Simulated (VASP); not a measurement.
Write the native input for VASP 6.6.1 that does the following.

```
Task                   : single point
Functional             : PBE
Potentials or basis    : VASP PAW PBE potentials, release 64 (Ta_pv, Al)
Cutoff                 : 500 eV
k mesh                 : 4 × 4 × 4
Occupations            : gaussian, width 0.2 eV
Spin                   : no spin polarisation
Dipole correction      : no
Further INCAR settings : ALGO = Normal; EDIFF = 1e-06; NBANDS = 28
```

The structure of Ta2Al5 lies in POSCAR:

```
Ta2Al5
1.0
   -2.9392748574      2.9392748574      4.7079550654
    2.9392748574     -2.9392748574      4.7079550654
    2.9392748574      2.9392748574     -4.7079550654
Ta Al
2 5
Direct
    0.7500000000      0.2500000000      0.5000000000
    0.2500000000      0.7500000000      0.5000000000
    0.5000000000      0.5000000000      0.0000000000
    0.0000000000      0.7058069406      0.7058069406
    0.0000000000      0.2941930594      0.2941930594
    0.2941930594      0.0000000000      0.2941930594
    0.7058069406      0.0000000000      0.7058069406
```

The cell was generated, and may not be a known phase.

One way to write it, as run:

INCAR

```
SYSTEM = Ta2Al5
  PREC = Accurate
  ENCUT = 500
  EDIFF = 1E-6
  ISMEAR = 0
  SIGMA = 0.2
  LREAL = .FALSE.
  LASPH = .TRUE.
  NELM = 120
  ALGO = Normal
  ISIF = 2
  LWAVE = .FALSE.
  LCHARG = .FALSE.
  GGA = PE
  NBANDS = 28
  GGA_COMPAT = .FALSE.
```

KPOINTS

```
regular mesh
0
G
  4 4 4
  0 0 0
```

Potentials or basis: VASP PAW PBE potentials, release 64 (Ta_pv, Al).

Launch:

```console
$ cat potpaw_PBE.64/Ta_pv/POTCAR potpaw_PBE.64/Al/POTCAR > POTCAR
$ mpirun -np 1 vasp_std > vasp.out
```

Results of the run:

| Property | Result |
| --- | --- |
| Pressure | -0.2 GPa |
| Largest force | 0.064 eV/Å |
| Band gap on the k mesh | zero (an odd number of electrons rules out a gap without spin polarisation) |

Caveat: spin-orbit coupling is left out, which moves the levels of the heavy elements.

It took 64 s on 1 thread of Intel(R) Xeon(R) Processor (Emerald Rapids) (shared host), peak memory 0.33 GiB.
